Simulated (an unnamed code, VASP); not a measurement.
## CuSi16: VASP beside the unnamed code

```
Si Cu
1.0
     0.00000    5.43000    5.43000
     5.43000    0.00000    5.43000
     5.43000    5.43000    0.00000
Si Cu
16 1
Direct
  0.99962 0.00019 0.00103
  0.12401 0.12515 0.12625
  0.99937 0.00017 0.50070
  0.12460 0.12382 0.62647
  0.99949 0.49969 0.00104
  0.12545 0.62558 0.12380
  0.99881 0.50033 0.50076
  0.12417 0.62555 0.62649
  0.49859 0.00030 0.00108
  0.62503 0.12520 0.12434
  0.50118 0.99554 0.50190
  0.62473 0.12419 0.62651
  0.50270 0.50299 0.99146
  0.62488 0.62570 0.12409
  0.50051 0.50094 0.50132
  0.62732 0.62481 0.62177
  0.38214 0.37444 0.36502
```

Alike in both runs: functional LDA; k mesh 2 × 2 × 2; occupations fermi-dirac, width 0.02 eV; collinear spin.

The unnamed code relaxed the structure, and its values are those at the end. VASP's run is a single point on that final structure, the one shown.

```csv
,VASP,unnamed code
version,VASP 6.6.1,unnamed code
potentials or method,"VASP PAW LDA potentials, release 64 (Si, Cu)","scalar-relativistic, plane waves, PAW"
plane-wave cutoff (eV),520,420
valence electrons in the cell,75,83
```

VASP gave:

```
rms of the force components (eV/Å) : 0.015
net moment per atom (μB)           : 0.00
```

Problem. Which values does the unnamed code return?

Solution. rms of the force components (eV/Å): 0.013; net moment per atom (μB): 0.00.

The unnamed code warns that its potentials were made for another functional, while VASP's fit it. LDA's correlation is that of Perdew and Zunger in VASP and of Perdew and Wang (1992) in the unnamed code. VASP's potentials hold 75 valence electrons a cell and the unnamed code's 83, so a difference there can come from the potentials and not from the codes. The unnamed code's warnings: seeded moment not kept.

The k mesh is coarse, so the values compare programs but aren't converged.

Cost of the runs:

- unnamed code: 29 s of wall time on 2 threads of an Arm Neoverse V1, started by `dft run input.yaml --threads 2 --pin off --max-ram 5120MiB --backend cpu --events-out ev --progress --plain --runs-dir out`.

Each time is that of a single run on a host shared with other jobs, which can slow it. The unnamed code's time covers its whole relaxation, of 3 steps. The unnamed code was a development build.
